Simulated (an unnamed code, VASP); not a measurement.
NaInTe: VASP beside the unnamed code

Contents of INCAR:

```
SYSTEM = NaInTe
ALGO = Fast
EDIFF = 1E-6
EDIFFG = -0.04
ENCUT = 600
GGA = PE
IBRION = 2
ISIF = 3
ISMEAR = 0
LASPH = .TRUE.
LCHARG = .FALSE.
LREAL = .FALSE.
LWAVE = .FALSE.
NELM = 60
NSW = 90
PREC = Accurate
SIGMA = 0.1
```

File KPOINTS:

```
k-points
0
G
  4 4 4
  0 0 0
```

File POSCAR:

```
NaInTe
1.0
    4.4409576900      0.0000000000      0.0000000000
    0.0000000000      4.4409576900      0.0000000000
    0.0000000000      0.0000000000      4.7140923300
Na In Te
1 1 1
Direct
    0.0000000000      0.0000000000      0.0000000000
    0.5000000000      0.5000000000      0.5000000000
    0.0000000000      0.0000000000      0.5000000000
```

Input for the unnamed code:

```yaml
crystal:
  lattice:
    - [4.44095769, 0.0, 0.0]
    - [0.0, 4.44095769, 0.0]
    - [0.0, 0.0, 4.71409233]
  atoms:
    - { symbol: Na, position: [0.0, 0.0, 0.0] }
    - { symbol: In, position: [0.5, 0.5, 0.5] }
    - { symbol: Te, position: [0.0, 0.0, 0.5] }
basis:
  ecutwfc: 420
kpoints:
  mp_grid: { grid: [4, 4, 4] }
hamiltonian:
  xc: pbe
scf:
  occupations: { method: gaussian, width: 0.1 }
  lower_state_search: "off"
output:
  forces: true
  stress: true
  eigenvalues: true
relax:
  adjacent_minimum: "off"
  f_tol: 0.04
  max_steps: 70
  cell: { stress_tol: 0.4 }
```

Alike in both runs: task relaxation of cell and atoms; functional PBE; k mesh 4 × 4 × 4; occupations gaussian, width 0.1 eV; no spin polarisation.

```csv
,VASP,unnamed code
version,VASP 6.6.1,unnamed code
potentials or method,"VASP PAW PBE potentials, release 64 (Na_pv, In_d, Te)","scalar-relativistic, plane waves, PAW"
plane-wave cutoff (eV),600,420
valence electrons in the cell,26,38
```

The unnamed code gave:

| Quantity | Value |
| --- | --- |
| gap on the k mesh at the Fermi level, each at its own relaxed structure (eV) | none |
| relaxed volume (Å³/atom) | 42.10 |
| relaxed length of the cell vector where the two differ most in proportion (Å) | 4.656 |

Question: Which values does VASP return?

Answer: gap on the k mesh at the Fermi level, each at its own relaxed structure (eV): none; relaxed volume (Å³/atom): 41.96; relaxed length of the cell vector where the two differ most in proportion (Å): 4.643.

A gap of «none» marks a metal or a gap that the smearing closes. VASP's potentials hold 26 valence electrons a cell and the unnamed code's 38, so a difference there can come from the potentials and not from the codes.

Neither program's run includes spin-orbit coupling. Noted on VASP's run: the volume moved by over 15 %.

Cost of the runs:

|  | VASP | unnamed code |
| --- | --- | --- |
| wall time | not given | 18 s |
| run on | 1 core | 1 thread |
| processor | Intel Xeon 6975P-C (Granite Rapids) | AMD EPYC 7R13 (Zen 3) |
| launch command | `mpirun -np 1 vasp_std > vasp.out` | `dft run input.yaml --threads 1 --pin off --max-ram 2560MiB --backend cpu --events-out ev --progress --plain --runs-dir out` |

Each run was timed once on a shared host, so it is rough. The unnamed code's time covers its whole relaxation, of 10 steps. The unnamed code was a development build.
